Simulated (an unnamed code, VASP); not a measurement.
**Si16B: VASP beside the unnamed code**

The input INCAR:

```
PREC     = Accurate       # precision mode
ENCUT    = 520            # plane-wave cutoff, eV
EDIFF    = 1E-6           # SCF threshold, eV
ISMEAR   = 0              # smearing method
SIGMA    = 0.02           # smearing width, eV
LREAL    = Auto         
LASPH    = T              # aspherical terms in the spheres
NELM     = 150            # most SCF steps
ALGO     = Normal         # electronic algorithm
ISIF     = 2              # what is computed and relaxed
LWAVE    = F              # write WAVECAR
LCHARG   = F              # write CHGCAR
ISPIN    = 2              # spin polarisation
MAGMOM   = 0 0 0 0 0 0 0 0 0 0 0 0 0 0 0 0 1 # initial moments
LORBIT   = 11             # projections on sites
IBRION   = 2              # ionic algorithm
NSW      = 80             # ionic steps
EDIFFG   = -0.03          # ionic threshold
KPAR     = 2
```

KPOINTS

```
regular mesh
0
Gamma
  2 2 2
```

Contents of POSCAR:

```
Si16B
1.0
    0.0000000000      5.4300000000      5.4300000000
    5.4300000000      0.0000000000      5.4300000000
    5.4300000000      5.4300000000      0.0000000000
Si B
16 1
Direct
    0.0000000000      0.0000000000      0.0000000000
    0.1250000000      0.1250000000      0.1250000000
    0.0000000000      0.0000000000      0.5000000000
    0.1250000000      0.1250000000      0.6250000000
    0.0000000000      0.5000000000      0.0000000000
    0.1250000000      0.6250000000      0.1250000000
    0.0000000000      0.5000000000      0.5000000000
    0.1250000000      0.6250000000      0.6250000000
    0.5000000000      0.0000000000      0.0000000000
    0.6250000000      0.1250000000      0.1250000000
    0.5000000000      0.0000000000      0.5000000000
    0.6250000000      0.1250000000      0.6250000000
    0.5000000000      0.5000000000      0.0000000000
    0.6250000000      0.6250000000      0.1250000000
    0.5000000000      0.5000000000      0.5000000000
    0.6250000000      0.6250000000      0.6250000000
    0.8191036000      0.3088964000      0.3130966000
```

Input for the unnamed code:

```yaml
crystal:
  lattice:
    - [0.0, 5.43, 5.43]
    - [5.43, 0.0, 5.43]
    - [5.43, 5.43, 0.0]
  atoms:
    - { symbol: Si, position: [0.0, 0.0, 0.0] }
    - { symbol: Si, position: [0.125, 0.125, 0.125] }
    - { symbol: Si, position: [0.0, 0.0, 0.5] }
    - { symbol: Si, position: [0.125, 0.125, 0.625] }
    - { symbol: Si, position: [0.0, 0.5, 0.0] }
    - { symbol: Si, position: [0.125, 0.625, 0.125] }
    - { symbol: Si, position: [0.0, 0.5, 0.5] }
    - { symbol: Si, position: [0.125, 0.625, 0.625] }
    - { symbol: Si, position: [0.5, 0.0, 0.0] }
    - { symbol: Si, position: [0.625, 0.125, 0.125] }
    - { symbol: Si, position: [0.5, 0.0, 0.5] }
    - { symbol: Si, position: [0.625, 0.125, 0.625] }
    - { symbol: Si, position: [0.5, 0.5, 0.0] }
    - { symbol: Si, position: [0.625, 0.625, 0.125] }
    - { symbol: Si, position: [0.5, 0.5, 0.5] }
    - { symbol: Si, position: [0.625, 0.625, 0.625] }
    - { symbol: B, position: [0.8191036, 0.3088964, 0.3130966], spin: 1.0 }
magnetization:
  spin_polarized: true
basis:
  ecutwfc: 420.0
kpoints:
  mp_grid: { grid: [2, 2, 2] }
hamiltonian:
  xc: lda
  pseudopotentials: { kind: paw, paw: { folder: soft_1 } }
scf:
  occupations: { method: gaussian, width: 0.02 }
  lower_state_search: "off"
relax:
  f_tol: 0.03
  max_steps: 60
  adjacent_minimum: "off"
```

Alike in both runs: task relaxation of the atoms; functional LDA; k mesh 2 × 2 × 2; occupations gaussian, width 0.02 eV; collinear spin.

```csv
,VASP,unnamed code
version,VASP 6.6.1,unnamed code
potentials or method,"VASP PAW LDA potentials, release 64 (Si, B)","scalar-relativistic, plane waves, PAW"
plane-wave cutoff (eV),520,420
valence electrons in the cell,67,67
```

The unnamed code gave:

* net moment per atom (μB): 0.04
* size of the moment on the site where the two differ most (μB): 0.09

Task: Estimate VASP's values.

Result: net moment per atom (μB): 0.04; size of the moment on the site where the two differ most (μB): 0.08.

The unnamed code warns that its potentials were made for another functional, while VASP's fit it. LDA's correlation is that of Perdew and Zunger in VASP and of Perdew and Wang (1992) in the unnamed code. Site moments also hang on the region over which each program counts them.

The k mesh is coarse, so the values compare programs but aren't converged.

Run times:

- unnamed code: 24 s of wall time on 2 threads of an Arm Neoverse V2, started by `dft run input.yaml --threads 2 --pin off --max-ram 5120MiB --backend cpu --events-out ev --progress --plain --runs-dir out`.

Each time is that of a single run on a host shared with other jobs, which can slow it. The unnamed code's time covers its whole relaxation, of 4 steps. The unnamed code was a development build. These times show the scale of the cost.
